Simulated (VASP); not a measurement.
A run of VASP 6.6.1 is set up as follows.

The input INCAR:

```
ALGO = Normal ; EDIFF = 1E-7
ENCUT = 520 ; GGA = PS
ISIF = 2 ; ISMEAR = 0
LASPH = T ; LCHARG = F
LREAL = F ; LWAVE = F
NBANDS = 16 ; NELM = 100
PREC = Accurate ; SIGMA = 0.05
```

The input KPOINTS:

```
k-points
0
Gamma
  10 10 10
```

The input POSCAR:

```
GaN
1.0
    0.0000000000      2.2535006075      2.2535006075
    2.2535006075      0.0000000000      2.2535006075
    2.2535006075      2.2535006075      0.0000000000
Ga N
1 1
Direct
   -0.0332815530     -0.0332815530     -0.0608528943
    0.7500000000      0.7500000000      0.7500000000
```

Potentials or basis: VASP PAW PBE potentials, release 64 (Ga_d, N).

The run is started by

```console
$ cat potpaw_PBE.64/Ga_d/POTCAR potpaw_PBE.64/N/POTCAR > POTCAR
$ mpirun -np 1 vasp_std > vasp.out
```

Problem. Predict the band gap on the k mesh.

Solution. 1.40 eV, direct.

Problem. What does it give for the largest force?

Solution. 9.079 eV/Å.

Forces on the atoms (eV/Å):
```
Ga   5.216  5.216  5.293
N   -5.216 -5.216 -5.293
```

Caveat: the cell differs from its parent crystal (atom 1 (Ga) moved by (-0.300, -0.150) A along [1 1 0] and z); the PAW data sets were made with another functional, which shifts forces and pressure a little.

Run time: the PBEsol single point behind this (2 atoms in its input) took 32 s of wall time on one MPI rank of Intel Xeon 6975P-C (Granite Rapids). The host was shared with other jobs, which can slow a run.
